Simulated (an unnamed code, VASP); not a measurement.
## One calculation of Cs2Ta, two programs

```xyz
3
Lattice="6.7044 0.0000 0.0000 -3.3522 5.8062 0.0000 0.0000 0.0000 3.2008" Properties=species:S:1:pos:R:3 pbc="T T T"
Cs    0.0000    3.8708    1.6004
Cs    3.3522    1.9354    1.6004
Ta    0.0000    0.0000    0.0000
```

Alike in both runs: functional PBE; k mesh 3 × 3 × 6; occupations gaussian, width 0.1 eV; no spin polarisation.

The unnamed code relaxed the structure, and its values are those at the end. VASP's run is a single point on that final structure, the one shown.

|  | VASP | unnamed code |
| --- | --- | --- |
| version | VASP 6.6.1 | unnamed code |
| potentials or method | VASP PAW PBE potentials, release 64 (Cs_sv, Ta_pv) | scalar-relativistic, plane waves, PAW |
| plane-wave cutoff (eV) | 520 | 420 |
| valence electrons in the cell | 29 | 31 |

|  | VASP | unnamed code | unnamed code less VASP |
| --- | --- | --- | --- |
| gap on the k mesh at the Fermi level (eV) | none | none | - |
| pressure (GPa) | 0.1 | 0.0 | -0.11 |

A gap of «none» marks a metal or a gap that the smearing closes. The functional is the same, so the differences come from potentials, cutoffs and numerics. VASP's potentials hold 29 valence electrons a cell and the unnamed code's 31, so a difference there can come from the potentials and not from the codes.

The k mesh is coarse, so the values compare programs but aren't converged. Neither program's run includes spin-orbit coupling.

Cost of the runs:

- unnamed code: 10 s of wall time on 1 thread of an Arm Neoverse V1, started by `dft run input.yaml --threads 1 --pin off --max-ram 2560MiB --backend cpu --events-out ev --progress --plain --runs-dir out`.

Each run was timed once on a host shared with other jobs, which can slow it. The unnamed code's time covers its whole relaxation, of 4 steps. The unnamed code was a development build. These times show the scale of the cost.
